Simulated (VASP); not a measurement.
A run of VASP 6.6.1 is set up as follows.

INCAR

```
PREC = Accurate
ENCUT = 520
EDIFF = 1E-6
ISMEAR = 0
SIGMA = 0.1
LREAL = F
LASPH = T
NELM = 100
ALGO = Fast
ISIF = 2
LWAVE = F
LCHARG = T
GGA = PE
LELF = T
LVHAR = T
NBANDS = 78
```

The input KPOINTS:

```
Automatic mesh
0
Gamma
  9 9 9
```

Contents of POSCAR:

```
Cu
1.0
    2.9920074178      1.7274362881      6.0582170955
   -2.9920074178      1.7274362881      6.0582170955
    0.0000000000     -3.4548725762      6.0582170955
Cu
12
Direct
    0.0927416390      0.5019038582      0.0927416390
    0.0927416390      0.0927416390      0.5019038582
    0.5019038582      0.0927416390      0.0927416390
    0.9072583610      0.4980961418      0.9072583610
    0.4980961418      0.9072583610      0.9072583610
    0.9072583610      0.9072583610      0.4980961418
    0.2335506979      0.6385642643      0.2335506979
    0.2335506979      0.2335506979      0.6385642643
    0.6385642643      0.2335506979      0.2335506979
    0.7664493021      0.3614357357      0.7664493021
    0.3614357357      0.7664493021      0.7664493021
    0.7664493021      0.7664493021      0.3614357357
```

Potentials or basis: VASP PAW PBE potentials, release 64 (Cu).

The run is started by

```console
$ cat potpaw_PBE.64/Cu/POTCAR > POTCAR
$ mpirun -np 1 vasp_std > vasp.out
```

(1) Predict the largest force.

(2) What does it give for the band gap on the k mesh?

(3) Predict the pressure.

## Answers

(1) 0.005 eV/Å.

(2) zero (bands 66 and 67 overlap by 1.18 eV).

(3) 0.4 GPa.

The PBE single point behind this (12 atoms in its input) took 46 min of wall time on one MPI rank of virtual AMD Turin. The host was shared, so the time is rough.
